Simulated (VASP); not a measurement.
Runs of VASP 6.6.1 on Rh. The structure is that of space group I4/mmm (No. 139), or close to it. The cells are those of the table. 

```csv
cell,gap on the mesh (eV),pressure (GPa)
"a = 2.638, b = 2.638, c = 2.942 Å, angles 56.1, 56.1, 67.8°, 1 atom",none,(a)
"a = 2.653, b = 2.653, c = 2.859 Å, angles 57.4, 57.4, 65.2°, 1 atom",none,3.1
"a = 2.955, b = 2.955, c = 2.413 Å, angles 65.9, 65.9, 48.2°, 1 atom",none,21.9
"a = 2.815, b = 2.815, c = 2.548 Å, angles 63.1, 63.1, 53.8°, 1 atom",none,5.8
```

Alike in all rows: task single point; level PBE; potentials or basis VASP PAW PBE potentials, release 64 (Rh_pv); no spin polarisation; k mesh 30 × 30 × 30; cutoff (eV) 520; smearing gaussian 0.15 eV.

Problem. Estimate the missing entries.

Solution. (a) 5.9.

Caveats: the stress differs along the axes, from -2 to 22 GPa (at least some runs); the stress differs along the axes, from -6 to 21 GPa (at least some runs); the stress differs along the axes, from -23 to 44 GPa (at least some runs); the stress differs along the axes, from -20 to 19 GPa (at least some runs).

A k mesh can miss the band edges, and the runs leave out spin-orbit coupling on Rh.

A gap of «none» marks levels without a gap at the run's occupations.

Time and hardware: 4 timed runs behind this (PBE single point) needed 6.9 to 8.5 min of wall time each, on one MPI rank of virtual AMD Turin. Launch command: `mpirun -np 1 vasp_std > vasp.out`. The hosts were shared with other jobs.
